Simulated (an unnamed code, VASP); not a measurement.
## Na3TlTe2 in VASP and in the unnamed code

Contents of INCAR:

```
PREC     = Accurate       # precision mode
ENCUT    = 600            # plane-wave cutoff, eV
EDIFF    = 1E-6           # SCF threshold, eV
ISMEAR   = 0              # smearing method
SIGMA    = 0.1            # smearing width, eV
LREAL    = False          # projectors in reciprocal space
LASPH    = True           # aspherical terms in the spheres
NELM     = 100            # most SCF steps
ALGO     = Normal         # electronic algorithm
ISIF     = 3              # what is computed and relaxed
LWAVE    = False          # write WAVECAR
LCHARG   = False          # write CHGCAR
GGA      = PE             # functional
IBRION   = 2              # ionic algorithm
NSW      = 90             # ionic steps
EDIFFG   = -0.04          # ionic threshold
```

Contents of KPOINTS:

```
regular mesh
0
Gamma
  3 3 3
```

Contents of POSCAR:

```
Na3TlTe2
1.0
    3.3241564500      1.9192026200      4.7125126100
   -3.3241564500      1.9192026200      4.7125126100
    0.0000000000     -3.8384052500      4.7125126100
Na Tl Te
3 1 2
Direct
    0.2955521600      0.8714993900      0.2955521600
    0.2955521600      0.2955521600      0.8714993900
    0.8714993900      0.2955521600      0.2955521600
    0.7194301300      0.7194301300      0.7194301300
    0.8810424900      0.8810424900      0.8810424900
    0.5323108200      0.5323108200      0.5323108200
```

Input for the unnamed code:

```yaml
crystal:
  lattice:
    - [3.32415645, 1.91920262, 4.71251261]
    - [-3.32415645, 1.91920262, 4.71251261]
    - [0.0, -3.83840525, 4.71251261]
  atoms:
    - { symbol: Na, position: [0.29555216, 0.87149939, 0.29555216] }
    - { symbol: Na, position: [0.29555216, 0.29555216, 0.87149939] }
    - { symbol: Na, position: [0.87149939, 0.29555216, 0.29555216] }
    - { symbol: Tl, position: [0.71943013, 0.71943013, 0.71943013] }
    - { symbol: Te, position: [0.88104249, 0.88104249, 0.88104249] }
    - { symbol: Te, position: [0.53231082, 0.53231082, 0.53231082] }
basis:
  ecutwfc: 420
kpoints:
  mp_grid: { grid: [3, 3, 3] }
hamiltonian:
  xc: pbe
scf:
  occupations: { method: gaussian, width: 0.1 }
  lower_state_search: "off"
output:
  forces: true
  stress: true
  eigenvalues: true
relax:
  adjacent_minimum: "off"
  f_tol: 0.04
  max_steps: 70
  cell: { stress_tol: 0.4 }
```

Alike in both runs: task relaxation of cell and atoms; functional PBE; k mesh 3 × 3 × 3; occupations gaussian, width 0.1 eV; no spin polarisation.

|  | VASP | unnamed code |
| --- | --- | --- |
| version | VASP 6.6.1 | unnamed code |
| potentials or method | VASP PAW PBE potentials, release 64 (Na_pv, Tl_d, Te), cutoff 600 eV | scalar-relativistic, plane waves, PAW |
| valence electrons in the cell | 46 | 72 |

```tsv
	VASP	unnamed code	unnamed code less VASP
gap on the k mesh at the Fermi level, each at its own relaxed structure (eV)	1.54	1.38	-0.152
relaxed volume (Å³/atom)	34.89	53.02	+18.128
relaxed cell length with the largest relative difference (Å)	6.019	6.901	+0.8826
```

One of these differences is far larger than is usual between the two programs; its cause wasn't traced. VASP's potentials hold 46 valence electrons a cell and the unnamed code's 72, so a difference there can come from the potentials and not from the codes.

Spin-orbit coupling is off throughout. Noted on VASP's run: the volume moved by over 15 %.

How long it took:

- unnamed code: 62 s of wall time on 1 thread of an AMD EPYC 9R14 (Zen 4), started by `dft run input.yaml --threads 1 --pin off --max-ram 2560MiB --backend cpu --events-out ev --progress --plain --runs-dir out`.

Each run was timed once on a host shared with other jobs, which can slow it. The unnamed code's time covers its whole relaxation, of 20 steps. The unnamed code was a development build. These times show the scale of the cost.
